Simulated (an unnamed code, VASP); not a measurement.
## Bi in VASP and in the unnamed code

```
CELL_PARAMETERS angstrom
2.23890 1.29263 4.01331
-2.23890 1.29263 4.01331
0.00000 -2.58526 4.01331
ATOMIC_POSITIONS crystal
Bi 0.23389 0.23389 0.23389
Bi 0.76611 0.76611 0.76611
```

Change from the starting cell: strain -0.015 along x and y, +0.015 along z, atoms carried along.

Alike in both runs: task single point; functional PBEsol; k mesh 12 × 12 × 12; occupations gaussian, width 0.15 eV; no spin polarisation.

```csv
,VASP,unnamed code
version,VASP 6.6.1,unnamed code
potentials or method,"VASP PAW PBE potentials, release 64 (Bi_d)","scalar-relativistic, plane waves, PAW"
plane-wave cutoff (eV),520,420
valence electrons in the cell,30,30
```

|  | VASP | unnamed code | unnamed code less VASP |
| --- | --- | --- | --- |
| gap on the k mesh at the Fermi level (eV) | none | none | - |
| pressure (GPa) | 0.2 | 0.3 | +0.06 |
| traceless stress, the component that is largest in VASP (GPa) | -0.54 | -0.54 | -0.004 |
| rms of the force components (eV/Å) | 0.091 | 0.086 | -0.0044 |

VASP's potentials were made for PBE, not for PBEsol. Atom by atom the forces differ by 0.004 eV/Å (rms over components). A gap of «none» marks a metal or a gap that the smearing closes. The functional is the same, so the differences come from potentials, cutoffs and numerics.

Spin-orbit coupling is off throughout.

Time and hardware:

|  | VASP | unnamed code |
| --- | --- | --- |
| wall time | not given | 17 s |
| run on | 1 core | 1 thread |
| processor | Intel Xeon Platinum 8259CL (Skylake/Cascade Lake) | Arm Neoverse V1 |
| launch command | `mpirun -np 1 vasp_std > vasp.out` | `dft run input.yaml --threads 1 --pin off --max-ram 2560MiB --backend cpu --events-out ev --progress --plain --runs-dir out` |

Each run was timed once on a host shared with other jobs, which can slow it. A time includes anything else that the run computed. The unnamed code was a development build.
